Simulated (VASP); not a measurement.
# CaB3C3 (P4/mmm) in VASP: single point with PBE

Aim: the single point of CaB3C3 with PBE.

Everything below comes from runs of VASP 6.6.1. Logs are shortened: lines on timing, memory, paths and dates and some standing lists are left out, and cuts for length are marked.

### 1 The cell of the first run

The structure is tetragonal, space group P4/mmm (No. 123). Conventional cell: a = 3.236 Å, b = 3.236 Å, c = 7.838 Å, α = 90.00°, β = 90.00°, γ = 90.00°. Within 2.9 Å of Ca (site symmetry 4/mmm) lie 2 C at 2.18 Å. B (site symmetry 4/mmm) has 6 C at 1.74 to 2.29 Å within 2.3 Å. B (site symmetry 4mm) has 1 C at 1.49 Å within 2.0 Å. Within 2.4 Å of C (site symmetry 4mm) lie 5 B at 1.74 to 2.30 Å and 1 Ca at 2.18 Å. C (site symmetry 4/mmm) has 2 B at 1.49 Å within 2.0 Å.

The cell was generated, and may not be a known phase.

### 2 Single point, PBE

Contents of INCAR:

```
PREC = Accurate ; ENCUT = 520
EDIFF = 1E-6 ; ISMEAR = 0
SIGMA = 0.1 ; LREAL = False
LASPH = True ; NELM = 60
ALGO = Normal ; ISIF = 2
LWAVE = False ; LCHARG = False
GGA = PE ; NBANDS = 24
```

Contents of KPOINTS:

```
Automatic mesh
0
Gamma
  6 6 2
```

Contents of POSCAR:

```
CaB3C3
1.0
    3.2364099200      0.0000000000      0.0000000000
    0.0000000000      3.2364099200      0.0000000000
    0.0000000000      0.0000000000      7.8384611700
Ca B C
1 3 3
Direct
    0.0000000000      0.0000000000      0.5000000000
    0.0000000000      0.0000000000      0.0000000000
    0.5000000000      0.5000000000      0.8101845600
    0.5000000000      0.5000000000      0.1898154400
    0.0000000000      0.0000000000      0.7784946200
    0.0000000000      0.0000000000      0.2215053800
    0.5000000000      0.5000000000      0.0000000000
```

Potentials or basis: VASP PAW PBE potentials, release 64 (Ca_sv, B, C).

Started as:

```bash
$ cat potpaw_PBE.64/Ca_sv/POTCAR potpaw_PBE.64/B/POTCAR potpaw_PBE.64/C/POTCAR > POTCAR
$ mpirun -np 1 vasp_std > vasp.out
```

OUTCAR:

```text
PREC = Accurate
   ENCUT = 520
   EDIFF = 1E-6
   ISMEAR = 0
   LREAL = False
   LASPH = True
   NELM = 60
   ISIF = 2
   GGA = PE

 ion  position               nearest neighbor table
   1  0.000  0.000  0.500-   6 2.18   5 2.18
   2  0.000  0.000  0.000-   5 1.74   6 1.74
   3  0.500  0.500  0.810-   7 1.49
   4  0.500  0.500  0.190-   7 1.49
   5  0.000  0.000  0.778-   2 1.74   1 2.18
   6  0.000  0.000  0.222-   2 1.74   1 2.18
   7  0.500  0.500  0.000-   3 1.49   4 1.49

  LATTYP: Found a simple tetragonal cell.
 ALAT       =     3.2364099200
 C/A-ratio  =     2.4219617922

  Lattice vectors:

 A1 = (   3.2364099200,   0.0000000000,   0.0000000000)
 A2 = (   0.0000000000,   3.2364099200,   0.0000000000)
 A3 = (   0.0000000000,   0.0000000000,   7.8384611700)

Analysis of symmetry for initial positions (statically):
=====================================================================
 Subroutine PRICEL returns:
 Original cell was already a primitive cell.

 Routine SETGRP: Setting up the symmetry group for a
 simple tetragonal supercell.

 Subroutine GETGRP returns: Found 16 space group operations
 (whereof 16 operations were pure point group operations)
 out of a pool of 16 trial point group operations.

The static configuration has the point symmetry D_4h.

Analysis of symmetry for dynamics (positions and initial velocities):
=====================================================================
 Subroutine PRICEL returns:
 Original cell was already a primitive cell.

 Routine SETGRP: Setting up the symmetry group for a
 simple tetragonal supercell.

 Subroutine GETGRP returns: Found 16 space group operations
 (whereof 16 operations were pure point group operations)
 out of a pool of 16 trial point group operations.

The dynamic configuration has the point symmetry D_4h.

 Subroutine INISYM returns: Found 16 space group operations
 (whereof 16 operations are pure point group operations),
 and found     1 'primitive' translations

----------------------------------------------------------------------------------------

                                     Primitive cell

  volume of cell :      82.1028

  direct lattice vectors                    reciprocal lattice vectors
     3.236409920  0.000000000  0.000000000     0.308984345  0.000000000  0.000000000
     0.000000000  3.236409920  0.000000000     0.000000000  0.308984345  0.000000000
     0.000000000  0.000000000  7.838461170     0.000000000  0.000000000  0.127576061
[... 93 lines left out ...]
   IBRION =     -1    ionic relax: 0-MD 1-quasi-New 2-CG
   NFREE  =      0    steps in history (QN), initial steepest desc. (CG)
   ISIF   =      2    stress and relaxation
   ISYM   =      2    0-nonsym 1-usesym 2-fastsym
   POTIM  = 0.5000    time-step for ionic-motion
   TEBEG  =    0.0;   TEEND  =   0.0 temperature during run
   PSTRESS=    0.0 pullay stress
   NELECT =      31.0000    total number of electrons
   NUPDOWN=      -1.0000    fix difference up-down
   EMIN   =  10.00;   EMAX   =-10.00  energy-range for DOS
   EFERMI =   0.00;   METHOD = LEGACY
   ISMEAR =     0;   SIGMA  =   0.10  broadening in eV -4-tet -1-fermi 0-gaus
   EFERMI_NEDOS =   21; number of points for ismear=-14 and -15
   IALGO  =     38    algorithm
   IMIX   =      4    mixing-type and parameters
     AMIX     =   0.40;   BMIX     =  1.00
     AMIX_MAG =   1.60;   BMIX_MAG =  1.00
  volume/ion in A,a.u.               =      11.73        79.15
  Fermi-wavevector in a.u.,A,eV,Ry     =   1.183249  2.236016 19.049217  1.400078
  Thomas-Fermi vector in A             =   2.319487
   LORBIT       =      0    0 simple, 1 ext, 2 COOP (PROOUT), +10 PAW based schemes
   GGA     = PE    functional components
   LHFCALC =     F    Hartree Fock is set to
   AEXX    =    0.0000 exact exchange contribution
   IVDW    =     0    specifies the selected vdW correction
   LEPSILON=     F    determine dielectric tensor
   LRPA    =     F    only Hartree local field effects (RPA)
 non-spin polarized calculation
 Gauss-broadening in eV      SIGMA  =   0.10
  energy-cutoff  :      520.00
  volume of cell :       82.10
 maximum number of plane-waves:      2244
   NGX = 13   NGY = 13   NGZ = 29

 number of electron      30.9999999 magnetization

 Free energy of the ion-electron system (eV)
  ---------------------------------------------------
  ext. energy  EPLUGINS =         0.00000000
  ---------------------------------------------------
  free energy    TOTEN  =       -38.69484688 eV

  energy without entropy =      -38.69078273  energy(sigma->0) =      -38.69281480

 E-fermi :   4.2271     XC(G=0): -10.3592

 val. band max:        4.0576929186   @ k =   0.5000   0.3333   0.0000
 cond. band min:       4.2333035781   @ k =   0.3333   0.0000   0.5000
 fundamental gap:      0.1756106595
 Fermi energy:         4.2270605109

 k-point     1 :       0.0000    0.0000    0.0000
  band No.  band energies     occupation
      1     -36.5684      2.00000
      2     -17.5790      2.00000
      3     -17.5539      2.00000
      4     -17.5539      2.00000
      5     -10.7511      2.00000
      6      -7.8196      2.00000
[... 529 lines left out ...]
     23      10.1279      0.00000
     24      10.4572      0.00000

------------------------ aborting loop because EDIFF is reached ----------------------------------------

  FORCE on cell =-STRESS in cart. coord.  units (eV):
  Direction    XX          YY          ZZ          XY          YZ          ZX
  --------------------------------------------------------------------------------------
  -------------------------------------------------------------------------------------
  Total       -6.9006846     -6.9006846    -10.1998469      0.0000000      0.0000000      0.0000000
  in kB     -134.6619510   -134.6619510   -199.0427567      0.0000000      0.0000000      0.0000000
  external PRESSURE =    -156.1222196 kB  Pullay stress =       0.0000000 kB

 VOLUME and BASIS-vectors are now :
 -----------------------------------------------------------------------------
  energy-cutoff  :      520.00
  volume of cell :       82.10
      direct lattice vectors                 reciprocal lattice vectors
     3.236409920  0.000000000  0.000000000     0.308984345  0.000000000  0.000000000
     0.000000000  3.236409920  0.000000000     0.000000000  0.308984345  0.000000000
     0.000000000  0.000000000  7.838461170     0.000000000  0.000000000  0.127576061

 POSITION                                       TOTAL-FORCE (eV/Angst)
 -----------------------------------------------------------------------------------
      0.00000      0.00000      3.91923         0.000000     -0.000000      0.000000
      0.00000      0.00000      0.00000         0.000000     -0.000000      0.000000
      1.61820      1.61820      6.35060         0.000000     -0.000000     -0.544363
      1.61820      1.61820      1.48786         0.000000      0.000000      0.544363
      0.00000      0.00000      6.10220         0.000000      0.000000      5.069505
      0.00000      0.00000      1.73626         0.000000      0.000000     -5.069505
      1.61820      1.61820      0.00000         0.000000     -0.000000      0.000000
 -----------------------------------------------------------------------------------
    total drift:                                0.000000     -0.000000     -0.000000

  FREE ENERGIE OF THE ION-ELECTRON SYSTEM (eV)
  ---------------------------------------------------
  free  energy   TOTEN  =       -38.6948468800 eV

  energy  without entropy=      -38.6907827270  energy(sigma->0) =      -38.69281480
```

OSZICAR:

```text
N       E                     dE             d eps       ncg     rms          rms(c)
DAV:   1     0.165422939489E+03    0.16542E+03   -0.14601E+04   960   0.120E+03
DAV:   2    -0.279554303569E+02   -0.19338E+03   -0.18215E+03  1184   0.280E+02
DAV:   3    -0.409079280850E+02   -0.12952E+02   -0.12659E+02  1664   0.628E+01
DAV:   4    -0.413403412857E+02   -0.43241E+00   -0.43120E+00  1360   0.973E+00
DAV:   5    -0.413478936670E+02   -0.75524E-02   -0.75509E-02  1480   0.115E+00    0.998E+00
DAV:   6    -0.389619961989E+02    0.23859E+01   -0.81423E+00  1312   0.118E+01    0.472E+00
DAV:   7    -0.387632549494E+02    0.19874E+00   -0.66609E-01  1240   0.434E+00    0.266E+00
DAV:   8    -0.386956060662E+02    0.67649E-01   -0.21102E-01  1336   0.248E+00    0.487E-01
DAV:   9    -0.386944481749E+02    0.11579E-02   -0.24461E-02  1336   0.789E-01    0.203E-01
DAV:  10    -0.386946906294E+02   -0.24245E-03   -0.29966E-03  1352   0.274E-01    0.897E-02
DAV:  11    -0.386948281349E+02   -0.13751E-03   -0.42001E-04  1256   0.111E-01    0.277E-02
DAV:  12    -0.386948438685E+02   -0.15734E-04   -0.52577E-05  1368   0.399E-02    0.104E-02
DAV:  13    -0.386948461212E+02   -0.22528E-05   -0.70311E-06  1264   0.165E-02    0.439E-03
DAV:  14    -0.386948468800E+02   -0.75880E-06   -0.15183E-06   976   0.802E-03
   1 F= -.38694847E+02 E0= -.38692815E+02  d E =-.406415E-02
```

It took 28 s on 1 thread of Intel Xeon 8481C, shared host; peak memory 0.2 GiB.

Results:

```yaml
Free_energy: -38.6948 eV
Pressure: -15.6 GPa
Largest_force: 5.070 eV/Å
Band_gap_on_the_k_mesh: zero (an odd number of electrons rules out a gap without spin polarisation)
```

Forces in eV/Å, atoms in the order of the input:
```
Ca   0.000  0.000  0.000
B    0.000  0.000  0.000
B    0.000  0.000 -0.544
B    0.000  0.000  0.544
C    0.000  0.000  5.070
C    0.000  0.000 -5.070
C    0.000  0.000  0.000
```

Levels at points of the mesh, in eV from the Fermi level:
```csv
k point,band 13,band 14,band 15,band 16,band 17,band 18
"(0.00, 0.00, 0.00)",-1.66,-1.32,-1.32,1.29,1.40,1.53
"(0.50, 0.00, 0.00)",-1.51,-0.61,-0.45,0.44,1.18,1.24
"(0.50, 0.50, 0.00)",-4.32,-2.55,-1.60,-0.93,-0.84,-0.84
"(0.00, 0.00, 0.50)",-1.40,-1.13,-1.13,1.00,1.15,1.15
"(0.50, 0.00, 0.50)",-1.50,-0.60,-0.35,0.78,1.06,1.44
"(0.50, 0.50, 0.50)",-3.23,-2.95,-2.07,-1.65,-1.26,-1.26
```

Caveat: the k points lie up to 0.40 Å⁻¹ apart, too coarse for converged energies and pressures of a metal; an odd number of electrons without spin polarisation forces a metal; a magnetic or distorted state may lie lower.

The gap in the log of VASP goes by the Fermi energy; the results here count the filled bands.